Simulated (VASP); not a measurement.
A run of VASP 6.6.1:

File INCAR:

```
PREC = Accurate ; ENCUT = 520
EDIFF = 1E-6 ; ISMEAR = 0
SIGMA = 0.02 ; LREAL = F
LASPH = T ; NELM = 100
ALGO = Normal ; ISIF = 2
LWAVE = F ; LCHARG = T
LELF = T ; LVHAR = T
NBANDS = 25
```

Contents of KPOINTS:

```
regular mesh
0
Gamma
  4 4 4
```

POSCAR

```
SiO2
1.0
   -2.3885848797      2.4146137571      3.7697606263
    2.3704856368     -2.3478870885      3.7159729780
    2.4211115729      2.3804137817     -3.7274496093
Si O
2 4
Direct
   -0.0307515946     -0.0022305666     -0.0007496808
    0.7266070421      0.2897720004      0.5390523173
    0.9500067252      0.6383290985      0.8484468233
    0.3664321211      0.2330867362      0.3625046623
    0.7375185214      0.1218099156      0.1393711296
    0.8822663358      0.0196771364      0.6449320950
```

Potentials or basis: VASP PAW LDA potentials, release 64 (Si, O).

Command:

```console
$ cat potpaw_LDA.64/Si/POTCAR potpaw_LDA.64/O/POTCAR > POTCAR
$ mpirun -np 1 vasp_std > vasp.out
```

Hardware: 1 thread of Intel(R) Xeon(R) Platinum 8488C (Sapphire Rapids), on a shared host.

Task: How long does it take, and how much memory?

Result: It took 78 s on 1 thread of Intel(R) Xeon(R) Platinum 8488C (Sapphire Rapids) (shared host), peak memory 0.2 GiB. Counts: scf iterations 14, k points 36.
